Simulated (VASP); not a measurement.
# Nb (Im-3m) in VASP: single point with PBEsol

Aim: the single point of Nb with PBEsol.

Program: VASP 6.6.1. These are calculated values, not measurements. Logs are shortened: lines on timing, memory, paths and dates and some standing lists are left out, and cuts for length are marked.

### Step 1. The cell of the first run

The structure is cubic, space group Im-3m (No. 229). The conventional cell has a = 3.271 Å, b = 3.271 Å, c = 3.271 Å, α = 90.00°, β = 90.00°, γ = 90.00°. Within 3.7 Å of Nb (site symmetry m-3m) lie 14 Nb at 2.83 to 3.27 Å.

### Step 2. Single point, PBEsol, non-collinear spin, zero start, spin-orbit coupling

The input, INCAR:

```
PREC = Accurate ; ENCUT = 500
EDIFF = 1E-6 ; ISMEAR = -1
SIGMA = 0.1 ; LREAL = False
LASPH = True ; NELM = 200
ALGO = Normal ; ISIF = 2
LWAVE = False ; LCHARG = False
MAGMOM = 0 0 0 ; LORBIT = 11
LSORBIT = True ; GGA_COMPAT = False
LORBMOM = True ; LMAXMIX = 4
GGA = PS ; NBANDS = 24
```

The input, KPOINTS:

```
Automatic mesh
0
Gamma
  13 13 13
```

The input, POSCAR:

```
Nb
1.0
   -1.6353030344      1.6353030344      1.6353030344
    1.6353030344     -1.6353030344      1.6353030344
    1.6353030344      1.6353030344     -1.6353030344
Nb
1
Direct
    0.0000000000      0.0000000000      0.0000000000
```

Potentials or basis: VASP PAW PBE potentials, release 64 (Nb_sv).

On the command line:

```sh
$ cat potpaw_PBE.64/Nb_sv/POTCAR > POTCAR
$ mpirun -np 1 vasp_ncl > vasp.out
```

OUTCAR:

```text
PREC = Accurate
   ENCUT = 500
   EDIFF = 1E-6
   ISMEAR = -1
   LREAL = False
   LASPH = True
   NELM = 200
   ISIF = 2
   LORBIT = 11
   LSORBIT = True
   GGA = PS

 ion  position               nearest neighbor table
   1  0.000  0.000  0.000-

  LATTYP: Found a body centered cubic cell.
 ALAT       =     3.2706060688

  Lattice vectors:

 A1 = (  -1.6353030344,   1.6353030344,   1.6353030344)
 A2 = (   1.6353030344,  -1.6353030344,   1.6353030344)
 A3 = (   1.6353030344,   1.6353030344,  -1.6353030344)

Analysis of symmetry for initial positions (statically):
=====================================================================
 Subroutine PRICEL returns:
 Original cell was already a primitive cell.

 Routine SETGRP: Setting up the symmetry group for a
 body centered cubic supercell.

 Subroutine GETGRP returns: Found 48 space group operations
 (whereof 48 operations were pure point group operations)
 out of a pool of 48 trial point group operations.

The static configuration has the point symmetry O_h .

Analysis of symmetry for dynamics (positions and initial velocities):
=====================================================================
 Subroutine PRICEL returns:
 Original cell was already a primitive cell.

 Routine SETGRP: Setting up the symmetry group for a
 body centered cubic supercell.

 Subroutine GETGRP returns: Found 48 space group operations
 (whereof 48 operations were pure point group operations)
 out of a pool of 48 trial point group operations.

The dynamic configuration has the point symmetry O_h .

Analysis of structural, dynamic, and magnetic symmetry:
=====================================================================
 Subroutine PRICEL returns:
 Original cell was already a primitive cell.

 Routine SETGRP: Setting up the symmetry group for a
 body centered cubic supercell.

 Subroutine GETGRP returns: Found 48 space group operations
 (whereof 48 operations were pure point group operations)
 out of a pool of 48 trial point group operations.

The overall configuration has the point symmetry O_h .

 Subroutine INISYM returns: Found 48 space group operations
 (whereof 48 operations are pure point group operations),
 and found     1 'primitive' translations

----------------------------------------------------------------------------------------

                                     Primitive cell

  volume of cell :      17.4926

  direct lattice vectors                    reciprocal lattice vectors
    -1.635303034  1.635303034  1.635303034     0.000000000  0.305753729  0.305753729
     1.635303034 -1.635303034  1.635303034     0.305753729  0.000000000  0.305753729
     1.635303034  1.635303034 -1.635303034     0.305753729  0.305753729  0.000000000

  length of vectors
     2.832427941  2.832427941  2.832427941     0.432401070  0.432401070  0.432401070

  position of ions in fractional coordinates (direct lattice)
     0.000000000  0.000000000  0.000000000

  ion indices of the primitive-cell ions
   primitive index   ion index
                 1           1

----------------------------------------------------------------------------------------

 KPOINTS: Automatic mesh

Automatic generation of k-mesh.
 Grid dimensions read from file:
 generate k-points for:   13   13   13

 Generating k-lattice:

  Cartesian coordinates                     Fractional coordinates (reciprocal lattice)
     0.000000000  0.023519518  0.023519518     0.076923077  0.000000000  0.000000000
     0.023519518  0.000000000  0.023519518     0.000000000  0.076923077  0.000000000
     0.023519518  0.023519518  0.000000000     0.000000000  0.000000000  0.076923077

  Length of vectors
     0.033261621  0.033261621  0.033261621

  Shift w.r.t. Gamma in fractional coordinates (k-lattice)
     0.000000000  0.000000000  0.000000000

 Subroutine IBZKPT returns following result:
 ===========================================

 Found     84 irreducible k-points:

[... 37 lines left out ...]
   ISTART =      0    job   : 0-new  1-cont  2-samecut
   ICHARG =      2    charge: 1-file 2-atom 10-const
   ISPIN  =      1    spin polarized calculation?
   LNONCOLLINEAR =      T non collinear calculations
   LSORBIT =      T    spin-orbit coupling
   LASPH  =      T    aspherical Exc in radial PAW
   ENCUT  =  500.0 eV  36.75 Ry    6.06 a.u.   5.16  5.16  5.16*2*pi/ulx,y,z
   NELM   =    200;   NELMIN=  2; NELMDL= -5     # of ELM steps
   EDIFF  = 0.1E-05   stopping-criterion for ELM
   LREAL  =      F    real-space projection
[... 7 lines left out ...]
   TEBEG  =    0.0;   TEEND  =   0.0 temperature during run
   PSTRESS=    0.0 pullay stress
   NELECT =      13.0000    total number of electrons
   NUPDOWN=      -1.0000    fix difference up-down
   EMIN   =  10.00;   EMAX   =-10.00  energy-range for DOS
   EFERMI =   0.00;   METHOD = LEGACY
   ISMEAR =    -1;   SIGMA  =   0.10  broadening in eV -4-tet -1-fermi 0-gaus
   EFERMI_NEDOS =   21; number of points for ismear=-14 and -15
   IALGO  =     38    algorithm
   IMIX   =      4    mixing-type and parameters
     AMIX     =   0.40;   BMIX     =  1.00
     AMIX_MAG =   1.60;   BMIX_MAG =  1.00
  volume/ion in A,a.u.               =      17.49       118.05
  Fermi-wavevector in a.u.,A,eV,Ry     =   1.482874  2.802226 29.918076  2.198917
  Thomas-Fermi vector in A             =   2.596606
   LORBIT       =     11    0 simple, 1 ext, 2 COOP (PROOUT), +10 PAW based schemes
   GGA     = PS    functional components
   LHFCALC =     F    Hartree Fock is set to
   AEXX    =    0.0000 exact exchange contribution
   IVDW    =     0    specifies the selected vdW correction
   LEPSILON=     F    determine dielectric tensor
   LRPA    =     F    only Hartree local field effects (RPA)
  energy-cutoff  :      500.00
  volume of cell :       17.49
 maximum number of plane-waves:       916
 NGX is ok and might be reduce to    24

 number of electron      13.0000000 magnetization       0.0000000      0.0000000      0.0000000

 number of electron      13.0000001 magnetization      -0.0000000      0.0000000     -0.0000000

 number of electron      13.0000001 magnetization       0.0000000     -0.0000000      0.0000000

 Free energy of the ion-electron system (eV)
  ---------------------------------------------------
  ext. energy  EPLUGINS =         0.00000000
  ---------------------------------------------------
  free energy    TOTEN  =       -11.06858551 eV

  energy without entropy =      -11.02590799  energy(sigma->0) =      -11.04724675

 E-fermi :  11.4835     XC(G=0): -12.7806

 val. band max:       11.4567735803   @ k =  -0.1538   0.1538   0.0769
 cond. band min:      11.4878014390   @ k =   0.3846   0.2308   0.0000
 fundamental gap:      0.0310278588
 Fermi energy:        11.4835310065

 k-point     1 :       0.0000    0.0000    0.0000
  band No.  band energies     occupation
      1     -42.7668      1.00000
      2     -42.7668      1.00000
      3     -19.4557      1.00000
      4     -19.4557      1.00000
      5     -17.3154      1.00000
      6     -17.3154      1.00000
[... 637 lines left out ...]
     23      26.5840      0.00000
     24      26.5840      0.00000

 [... further k-points ...]

------------------------ aborting loop because EDIFF is reached ----------------------------------------

  FORCE on cell =-STRESS in cart. coord.  units (eV):
  Direction    XX          YY          ZZ          XY          YZ          ZX
  --------------------------------------------------------------------------------------
  -------------------------------------------------------------------------------------
  Total       -0.0430172     -0.0430172     -0.0430172      0.0000000      0.0000000      0.0000000
  in kB       -3.9400179     -3.9400179     -3.9400179      0.0000000      0.0000000      0.0000000
  external PRESSURE =      -3.9400179 kB  Pullay stress =       0.0000000 kB

 VOLUME and BASIS-vectors are now :
 -----------------------------------------------------------------------------
  energy-cutoff  :      500.00
  volume of cell :       17.49
      direct lattice vectors                 reciprocal lattice vectors
    -1.635303034  1.635303034  1.635303034     0.000000000  0.305753729  0.305753729
     1.635303034 -1.635303034  1.635303034     0.305753729  0.000000000  0.305753729
     1.635303034  1.635303034 -1.635303034     0.305753729  0.305753729  0.000000000

 POSITION                                       TOTAL-FORCE (eV/Angst)
 -----------------------------------------------------------------------------------
      0.00000      0.00000      0.00000        -0.000000      0.000000     -0.000000
 -----------------------------------------------------------------------------------
    total drift:                                0.000000      0.000000      0.000000

  FREE ENERGIE OF THE ION-ELECTRON SYSTEM (eV)
  ---------------------------------------------------
  free  energy   TOTEN  =       -11.0685855062 eV

  energy  without entropy=      -11.0259079926  energy(sigma->0) =      -11.04724675

 orbital moment (x)

 # of ion     p       d       tot
 ----------------------------------------
  1         0.000   0.000   0.000
 ----------------------------------------
            0.000   0.000   0.000

 orbital moment (y)

 # of ion     p       d       tot
 ----------------------------------------
  1        -0.000  -0.000  -0.000
 ----------------------------------------
           -0.000  -0.000  -0.000

 orbital moment (z)

 # of ion     p       d       tot
 ----------------------------------------
  1         0.000   0.000   0.000
 ----------------------------------------
            0.000   0.000   0.000

 Spin-Orbit-Coupling matrix elements

 Ion:    1  E_soc:     -0.1762238
 l=   1
     0.0000000    -0.0270534    -0.0270534
    -0.0270534     0.0000000    -0.0270534
    -0.0270534    -0.0270534     0.0000000
 l=   2
     0.0000000    -0.0006146     0.0000000    -0.0006146    -0.0017027
    -0.0006146     0.0000000    -0.0012770    -0.0006146    -0.0004257
     0.0000000    -0.0012770     0.0000000    -0.0012770     0.0000000
    -0.0006146    -0.0006146    -0.0012770     0.0000000    -0.0004257
    -0.0017027    -0.0004257     0.0000000    -0.0004257     0.0000000
 l=   3
     0.0000000     0.0000000     0.0000000     0.0000000     0.0000000     0.0000000     0.0000000
     0.0000000     0.0000000     0.0000000     0.0000000     0.0000000     0.0000000     0.0000000
     0.0000000     0.0000000     0.0000000     0.0000000     0.0000000     0.0000000     0.0000000
     0.0000000     0.0000000     0.0000000     0.0000000     0.0000000     0.0000000     0.0000000
     0.0000000     0.0000000     0.0000000     0.0000000     0.0000000     0.0000000     0.0000000
     0.0000000     0.0000000     0.0000000     0.0000000     0.0000000     0.0000000     0.0000000
     0.0000000     0.0000000     0.0000000     0.0000000     0.0000000     0.0000000     0.0000000

 total charge

# of ion       s       p       d       tot
------------------------------------------
    1        2.226   5.998   2.546  10.770

 magnetization (x)

# of ion       s       p       d       tot
------------------------------------------
    1       -0.000   0.000  -0.000  -0.000

 magnetization (y)

# of ion       s       p       d       tot
------------------------------------------
    1        0.000   0.000   0.000   0.000

 magnetization (z)

# of ion       s       p       d       tot
------------------------------------------
    1        0.000   0.000   0.000   0.000
```

It took 84 s on 1 thread of Intel Xeon 8481C, shared host; peak memory 0.22 GiB.

What came out:

```yaml
Free_energy: -11.0686 eV
Pressure: -0.4 GPa
Net_moment: 0.00 μB per cell
Valence_electrons_inside_the_program's_atomic_spheres: Nb 10.77
```

Moments on the atoms (μB; x, y, z):
```
Nb  0.00 0.00 0.00
```

Caveat: the PAW data sets were made with another functional, which shifts forces and pressure a little.
